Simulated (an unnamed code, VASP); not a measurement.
## One calculation of Ge, two programs

```xyz
2
Lattice="0.0000 2.8107 2.8107 2.8107 0.0000 2.8107 2.8107 2.8107 0.0000" Properties=species:S:1:pos:R:3 pbc="T T T"
Ge    2.7615    2.8107    2.8107
Ge    4.2653    4.2161    4.2161
```

Change from the starting cell: mode 4 frozen in at -0.049 Å and mode 5 at +0.000 Å (largest displacements).

Alike in both runs: task single point; functional LDA; k mesh 14 × 14 × 14; occupations gaussian, width 0.15 eV; no spin polarisation.

|  | VASP | unnamed code |
| --- | --- | --- |
| version | VASP 6.6.1 | unnamed code |
| potentials or method | VASP PAW LDA potentials, release 64 (Ge_d), cutoff 520 eV | scalar-relativistic, plane waves, PAW |
| valence electrons in the cell | 28 | 28 |

The unnamed code gave:

| Item | Value |
| --- | --- |
| gap on the k mesh at the Fermi level (eV) | none |
| pressure (GPa) | 0.4 |
| traceless stress, the component that is largest in VASP (GPa) | -3.13 |
| rms of the force components (eV/Å) | 0.631 |

Problem. Estimate VASP's values.

Solution. gap on the k mesh at the Fermi level (eV): none; pressure (GPa): 0.6; traceless stress, the component that is largest in VASP (GPa): -3.17; rms of the force components (eV/Å): 0.636.

LDA's correlation is that of Perdew and Zunger in VASP and of Perdew and Wang (1992) in the unnamed code. Atom by atom the forces differ by 0.005 eV/Å (rms over components). A gap of «none» marks a metal or a gap that the smearing closes.

Run times:

- unnamed code: 5.3 s of wall time on 1 thread of an AMD EPYC 9R45 (Zen 5), started by `dft run input.yaml --threads 1 --pin off --max-ram 2048MiB --backend cpu --events-out ev --progress --plain --runs-dir out`.

Each time is that of a single run on a host shared with other jobs, which can slow it. A time includes anything else that the run computed. The unnamed code was a development build. These times show the scale of the cost.
